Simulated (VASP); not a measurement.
# C5F in VASP: single point with PBE+D3(BJ)

Aim: the single point of C5F with PBE+D3(BJ).

All numbers are computed with VASP 6.6.1; they aren't measurements. Logs are shortened: lines on timing, memory, paths and dates and some standing lists are left out, and cuts for length are marked.

## 1. The cell of the first run

The cell holds a slab with vacuum, 12 atoms: a = 2.515 Å, b = 2.515 Å, c = 25.248 Å, α = 90.00°, β = 90.00°, γ = 120.00°.

## 2. Single point, PBE+D3(BJ)

INCAR

```
SYSTEM = C5F
PREC     = Accurate       ! precision mode
ENCUT    = 1010           ! plane-wave cutoff, eV
EDIFF    = 1E-6           ! SCF threshold, eV
ISMEAR   = 0              ! smearing method
SIGMA    = 0.03           ! smearing width, eV
LREAL    = .False.        ! projectors in reciprocal space
LASPH    = .True.         ! aspherical terms in the spheres
NELM     = 120            ! most SCF steps
ALGO     = Normal         ! electronic algorithm
ISIF     = 2              ! what is computed and relaxed
LWAVE    = .False.        ! write WAVECAR
LCHARG   = .True.         ! write CHGCAR
LDIPOL   = .True.       
IDIPOL   = 3            
DIPOL    = 0.5 0.5 0.500
GGA      = PE             ! functional
IVDW     = 12             ! dispersion correction
LELF     = .True.         ! ELF
LVHAR    = .True.       
LVACPOTAV= .True.       
NBANDS   = 39             ! bands
GGA_COMPAT= .False.      
NELMDL   = -8
```

KPOINTS

```
regular mesh
0
Gamma
  12 12 1
  0 0 0
```

POSCAR

```
C5F
1.0
    2.5151588677      0.0000000288      0.0000000000
   -1.2575794588      2.1781914596      0.0000000000
    0.0000000000      0.0000000000     25.2478695664
C F
10 2
Direct
    1.0000000000      0.0000000000      0.3272098714
    0.6666666667      0.3333333333      0.3472033873
    0.6666666667      0.3333333333      0.4084636124
    0.3333333333      0.6666666667      0.4288147733
    0.3333333333      0.6666666667      0.4898292777
    0.0000000000      0.0000000000      0.5101727007
    0.0000000000      0.0000000000      0.5711872058
    0.6666666667      0.3333333333      0.5915383663
    0.6666666667      0.3333333333      0.6527985916
    0.3333333333      0.6666666667      0.6727921070
    0.3333333333      0.6666666667      0.7270404922
    1.0000000000      0.0000000000      0.2729614862
```

Potentials or basis: VASP PAW PBE potentials, release 64 (C_h, F_h).

Run with:

```sh
cat potpaw_PBE.64/C_h/POTCAR potpaw_PBE.64/F_h/POTCAR > POTCAR
mpirun -np 1 vasp_std > vasp.out
```

OUTCAR:

```text
SYSTEM = C5F
   PREC = Accurate
   ENCUT = 1010
   EDIFF = 1E-6
   ISMEAR = 0
   LREAL = .False.
   LASPH = .True.
   NELM = 120
   ISIF = 2
   GGA = PE
   IVDW = 12
   NELMDL = -8
 IVDW          = 12

 ion  position               nearest neighbor table
   1  0.000  0.000  0.327-  12 1.37
   2  0.667  0.333  0.347-
   3  0.667  0.333  0.408-
   4  0.333  0.667  0.429-
   5  0.333  0.667  0.490-
   6  0.000  0.000  0.510-
   7  0.000  0.000  0.571-
   8  0.667  0.333  0.592-
   9  0.667  0.333  0.653-
  10  0.333  0.667  0.673-  11 1.37
  11  0.333  0.667  0.727-  10 1.37
  12  0.000  0.000  0.273-   1 1.37

  LATTYP: Found a hexagonal cell.
 ALAT       =     2.5151588677
 C/A-ratio  =    10.0382802417

  Lattice vectors:

 A1 = (   2.5151588677,   0.0000000288,   0.0000000000)
 A2 = (  -1.2575794588,   2.1781914596,   0.0000000000)
 A3 = (   0.0000000000,   0.0000000000,  25.2478695664)

Analysis of symmetry for initial positions (statically):
=====================================================================
 Subroutine PRICEL returns:
 Original cell was already a primitive cell.

 Routine SETGRP: Setting up the symmetry group for a
 hexagonal supercell.

 Subroutine GETGRP returns: Found 12 space group operations
 (whereof  6 operations were pure point group operations)
 out of a pool of 24 trial point group operations.

The static configuration has the point symmetry C_3v.
 The point group associated with its full space group is D_3d.

Analysis of symmetry for dynamics (positions and initial velocities):
=====================================================================
 Subroutine PRICEL returns:
 Original cell was already a primitive cell.

 Routine SETGRP: Setting up the symmetry group for a
 hexagonal supercell.

 Subroutine GETGRP returns: Found 12 space group operations
 (whereof  6 operations were pure point group operations)
 out of a pool of 24 trial point group operations.

The dynamic configuration has the point symmetry C_3v.
 The point group associated with its full space group is D_3d.

 Subroutine INISYM returns: Found 12 space group operations
 (whereof  6 operations are pure point group operations),
 and found     1 'primitive' translations

----------------------------------------------------------------------------------------

                                     Primitive cell

  volume of cell :     138.3204

  direct lattice vectors                    reciprocal lattice vectors
     2.515158868  0.000000029  0.000000000     0.397589197  0.229548236  0.000000000
    -1.257579459  2.178191460  0.000000000    -0.000000005  0.459096462  0.000000000
     0.000000000  0.000000000 25.247869566     0.000000000  0.000000000  0.039607302

  length of vectors
     2.515158868  2.515158868 25.247869566     0.459096462  0.459096462  0.039607302

  position of ions in fractional coordinates (direct lattice)
     0.000000000  0.000000000  0.327209871
     0.666666667  0.333333333  0.347203387
     0.666666667  0.333333333  0.408463612
     0.333333333  0.666666667  0.428814773
     0.333333333  0.666666667  0.489829278
     0.000000000  0.000000000  0.510172701
     0.000000000  0.000000000  0.571187206
     0.666666667  0.333333333  0.591538366
     0.666666667  0.333333333  0.652798592
     0.333333333  0.666666667  0.672792107
     0.333333333  0.666666667  0.727040492
     0.000000000  0.000000000  0.272961486

  ion indices of the primitive-cell ions
   primitive index   ion index
                 1           1
                 2           2
                 3           3
                 4           4
                 5           5
                 6           6
                 7           7
                 8           8
                 9           9
                10          10
                11          11
                12          12

----------------------------------------------------------------------------------------

 KPOINTS: regular mesh

Automatic generation of k-mesh.
 Grid dimensions read from file:
 generate k-points for:   12   12    1

 Generating k-lattice:

  Cartesian coordinates                     Fractional coordinates (reciprocal lattice)
     0.033132433  0.019129020  0.000000000     0.083333333  0.000000000  0.000000000
    -0.000000000  0.038258039  0.000000000     0.000000000  0.083333333  0.000000000
     0.000000000  0.000000000  0.039607302     0.000000000  0.000000000  1.000000000

  Length of vectors
     0.038258039  0.038258039  0.039607302

  Shift w.r.t. Gamma in fractional coordinates (k-lattice)
     0.000000000  0.000000000  0.000000000

 Subroutine IBZKPT returns following result:
 ===========================================

 Found     19 irreducible k-points:

 Following reciprocal coordinates:
            Coordinates               Weight
  0.000000  0.000000  0.000000      1.000000
  0.083333  0.000000  0.000000      6.000000
  0.166667  0.000000  0.000000      6.000000
  0.250000  0.000000  0.000000      6.000000
  0.333333  0.000000  0.000000      6.000000
  0.416667  0.000000  0.000000      6.000000
[... 11 lines left out ...]
  0.333333  0.250000  0.000000     12.000000
  0.333333  0.333333  0.000000      2.000000
   k-points           NKPTS =     19   k-points in BZ     NKDIM =     19   number of bands    NBANDS=     39
   number of dos      NEDOS =    301   number of ions     NIONS =     12
   total plane-waves  NPLWV = 211680
   dimension x,y,z NGX =    28 NGY =   28 NGZ =  270
   dimension x,y,z NGXF=    56 NGYF=   56 NGZF=  540
   ions per type =              10   2
   NGX,Y,Z   is equivalent  to a cutoff of  18.51, 18.51, 17.78 a.u.
   NGXF,Y,Z  is equivalent  to a cutoff of  37.01, 37.01, 35.56 a.u.
 SYSTEM =  C5F
   PREC   = accura    normal or accurate (medium, high low for compatibility)
   ISTART =      0    job   : 0-new  1-cont  2-samecut
   ICHARG =      2    charge: 1-file 2-atom 10-const
   ISPIN  =      1    spin polarized calculation?
   LNONCOLLINEAR =      F non collinear calculations
   LSORBIT =      F    spin-orbit coupling
   LASPH  =      T    aspherical Exc in radial PAW
   ENCUT  = 1010.0 eV  74.23 Ry    8.62 a.u.   6.52  6.52 65.42*2*pi/ulx,y,z
   NELM   =    120;   NELMIN=  2; NELMDL= -8     # of ELM steps
   EDIFF  = 0.1E-05   stopping-criterion for ELM
   LREAL  =      F    real-space projection
   EDIFFG = 0.1E-04   stopping-criterion for IOM
   NSW    =      0    number of steps for IOM
   IBRION =     -1    ionic relax: 0-MD 1-quasi-New 2-CG
   NFREE  =      0    steps in history (QN), initial steepest desc. (CG)
   ISIF   =      2    stress and relaxation
   ISYM   =      2    0-nonsym 1-usesym 2-fastsym
   POTIM  = 0.5000    time-step for ionic-motion
   TEBEG  =    0.0;   TEEND  =   0.0 temperature during run
   PSTRESS=    0.0 pullay stress
   NELECT =      54.0000    total number of electrons
   NUPDOWN=      -1.0000    fix difference up-down
   EMIN   =  10.00;   EMAX   =-10.00  energy-range for DOS
   EFERMI =   0.00;   METHOD = LEGACY
   ISMEAR =     0;   SIGMA  =   0.03  broadening in eV -4-tet -1-fermi 0-gaus
   EFERMI_NEDOS =   21; number of points for ismear=-14 and -15
   IALGO  =     38    algorithm
   IMIX   =      4    mixing-type and parameters
     AMIX     =   0.40;   BMIX     =  1.00
     AMIX_MAG =   1.60;   BMIX_MAG =  1.00
  volume/ion in A,a.u.               =      11.53        77.79
  Fermi-wavevector in a.u.,A,eV,Ry     =   1.196494  2.261047 19.478086  1.431599
  Thomas-Fermi vector in A             =   2.332433
   LORBIT       =      0    0 simple, 1 ext, 2 COOP (PROOUT), +10 PAW based schemes
   GGA     = PE    functional components
   LHFCALC =     F    Hartree Fock is set to
   AEXX    =    0.0000 exact exchange contribution
   IVDW    =    12    specifies the selected vdW correction
   LEPSILON=     F    determine dielectric tensor
   LRPA    =     F    only Hartree local field effects (RPA)
 non-spin polarized calculation
 Gauss-broadening in eV      SIGMA  =   0.03
  energy-cutoff  :     1010.00
  volume of cell :      138.32
 maximum number of plane-waves:     10211
 NGX is ok and might be reduce to    28
   NGX = 13   NGY = 13   NGZ =131

 number of electron      54.0000001 magnetization

 dipolmoment           0.000000      0.000000     -0.000001 electrons x Angstroem

 Free energy of the ion-electron system (eV)
  ---------------------------------------------------
  ext. energy  EPLUGINS =         0.00000000
  ---------------------------------------------------
  free energy    TOTEN  =       -98.24637647 eV

  energy without entropy =      -98.24637647  energy(sigma->0) =      -98.24637647

 E-fermi :   1.1241     XC(G=0):  -7.1662

 val. band max:        0.9878500129   @ k =   0.0000   0.0000   0.0000
 cond. band min:       5.4566465697   @ k =   0.3333   0.0000   0.0000
 fundamental gap:      4.4687965568
 Fermi energy:         1.1241361754

 k-point     1 :       0.0000    0.0000    0.0000
  band No.  band energies     occupation
      1     -24.5146      2.00000
      2     -24.5145      2.00000
      3     -20.3928      2.00000
      4     -19.5324      2.00000
      5     -18.2157      2.00000
      6     -16.5750      2.00000
[... 31 lines left out ...]
     38       8.8440      0.00000
     39       9.2666      0.00000

 k-point     2 :       0.0833    0.0000    0.0000
  band No.  band energies     occupation
      1     -24.4467      2.00000
      2     -24.4466      2.00000
      3     -20.2228      2.00000
      4     -19.3676      2.00000
      5     -18.0581      2.00000
      6     -16.4272      2.00000
[... 703 lines left out ...]
     38      12.8452      0.00000
     39      12.9847      0.00000

 k-point    19 :       0.3333    0.3333    0.0000
  band No.  band energies     occupation
      1     -23.2597      2.00000
      2     -23.2596      2.00000
      3     -13.1526      2.00000
      4     -13.1526      2.00000
      5     -13.0860      2.00000
      6     -13.0093      2.00000
[... 31 lines left out ...]
     38      13.4169      0.00000
     39      14.6335      0.00000

------------------------ aborting loop because EDIFF is reached ----------------------------------------

 Edisp (eV)   -1.81372

 E8    (eV) :    -0.5277

  FORCE on cell =-STRESS in cart. coord.  units (eV):
  Direction    XX          YY          ZZ          XY          YZ          ZX
  --------------------------------------------------------------------------------------
  -------------------------------------------------------------------------------------
  Total       3.00783     3.00783     0.07437    -0.00000     0.00000     0.00000
  in kB      34.83991    34.83991     0.86142    -0.00000     0.00000     0.00000
  external pressure =       23.51 kB  Pullay stress =        0.00 kB

 VOLUME and BASIS-vectors are now :
 -----------------------------------------------------------------------------
  energy-cutoff  :     1010.00
  volume of cell :      138.32
      direct lattice vectors                 reciprocal lattice vectors
     2.515158868  0.000000029  0.000000000     0.397589197  0.229548236  0.000000000
    -1.257579459  2.178191460  0.000000000    -0.000000005  0.459096462  0.000000000
     0.000000000  0.000000000 25.247869566     0.000000000  0.000000000  0.039607302

 POSITION                                       TOTAL-FORCE (eV/Angst)
 -----------------------------------------------------------------------------------
      0.00000      0.00000      8.26135        -0.000000      0.000000      0.036310
      1.25758      0.72606      8.76615         0.000000     -0.000000      0.007451
      1.25758      0.72606     10.31284         0.000000     -0.000000      0.001088
     -0.00000      1.45213     10.82666        -0.000000     -0.000000     -0.000375
     -0.00000      1.45213     12.36715        -0.000000      0.000000      0.000685
      0.00000      0.00000     12.88077         0.000000      0.000000     -0.000685
      0.00000      0.00000     14.42126         0.000000      0.000000      0.000375
      1.25758      0.72606     14.93508        -0.000000      0.000000     -0.001088
      1.25758      0.72606     16.48177        -0.000000      0.000000     -0.007451
     -0.00000      1.45213     16.98657        -0.000000     -0.000000     -0.036310
     -0.00000      1.45213     18.35622         0.000000     -0.000000      0.046583
      0.00000      0.00000      6.89170        -0.000000      0.000000     -0.046583
 -----------------------------------------------------------------------------------
    total drift:                                0.000001     -0.000001     -0.000223

  FREE ENERGIE OF THE ION-ELECTRON SYSTEM (eV)
  ---------------------------------------------------
  free  energy   TOTEN  =      -100.0600993295 eV

  energy  without entropy=     -100.0600993295  energy(sigma->0) =     -100.06009933

 vacuum level on the upper side and lower side of the slab         8.779         8.779
```

Run time: 6.7 min. Hardware: 1 thread of Intel Xeon Platinum 8488C (Sapphire Rapids), shared host; peak memory 0.59 GiB.

What came out:

- Free energy: -100.0601 eV
- Largest force: 0.047 eV/Å
- Band gap on the k mesh: 4.47 eV (least direct gap 4.70 eV)
- Dispersion energy per atom: -0.151 eV

Forces in eV/Å, atoms in the order of the input:
```
C    0.000  0.000  0.036
C    0.000  0.000  0.007
C    0.000  0.000  0.001
C    0.000  0.000  0.000
C    0.000  0.000  0.001
C    0.000  0.000 -0.001
C    0.000  0.000  0.000
C    0.000  0.000 -0.001
C    0.000  0.000 -0.007
C    0.000  0.000 -0.036
F    0.000  0.000  0.047
F    0.000  0.000 -0.047
```
